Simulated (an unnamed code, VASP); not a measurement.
## One calculation of Ta2Ru, two programs

```
Ta Ru
1.0
     5.93147    0.00000    0.00000
    -2.96574    5.13681    0.00000
     0.00000    0.00000    3.78435
Ta Ru
4 2
Direct
  0.66120 0.00000 0.50000
  0.00000 0.66120 0.50000
  0.33880 0.33880 0.50000
  0.00000 0.00000 0.50000
  0.33333 0.66667 0.50000
  0.66667 0.33333 0.50000
```

Alike in both runs: task relaxation of cell and atoms; functional PBE; k mesh 3 × 3 × 4; occupations gaussian, width 0.1 eV; no spin polarisation.

```csv
,VASP,unnamed code
version,VASP 6.6.1,unnamed code
potentials or method,"VASP PAW PBE potentials, release 64 (Ta_pv, Ru_pv), cutoff 600 eV","scalar-relativistic, plane waves, PAW"
valence electrons in the cell,72,84
```

The unnamed code gave:

* gap on the k mesh at the Fermi level, each at its own relaxed structure (eV): none
* relaxed volume (Å³/atom): 22.39
* relaxed length of the cell vector where the two differ most in proportion (Å): 7.398

Task: Estimate VASP's values.

Result: gap on the k mesh at the Fermi level, each at its own relaxed structure (eV): none; relaxed volume (Å³/atom): 22.42; relaxed length of the cell vector where the two differ most in proportion (Å): 7.405.

A gap of «none» marks a metal or a gap that the smearing closes. VASP's potentials hold 72 valence electrons a cell and the unnamed code's 84, so a difference there can come from the potentials and not from the codes.

The k mesh is coarse, so the values compare programs but aren't converged. Neither program's run includes spin-orbit coupling. Noted on VASP's run: the volume moved by over 15 %.

Time and hardware:

- unnamed code: 144 s of wall time on 1 thread of an Intel Xeon at 2.5 GHz (Skylake/Cascade Lake), started by `dft run input.yaml --threads 1 --pin off --max-ram 2560MiB --backend cpu --events-out ev --progress --plain --runs-dir out`.

Each time is that of a single run on a shared host, so it is rough. The unnamed code's time covers its whole relaxation, of 14 steps. The unnamed code was a development build. These times show the scale of the cost.
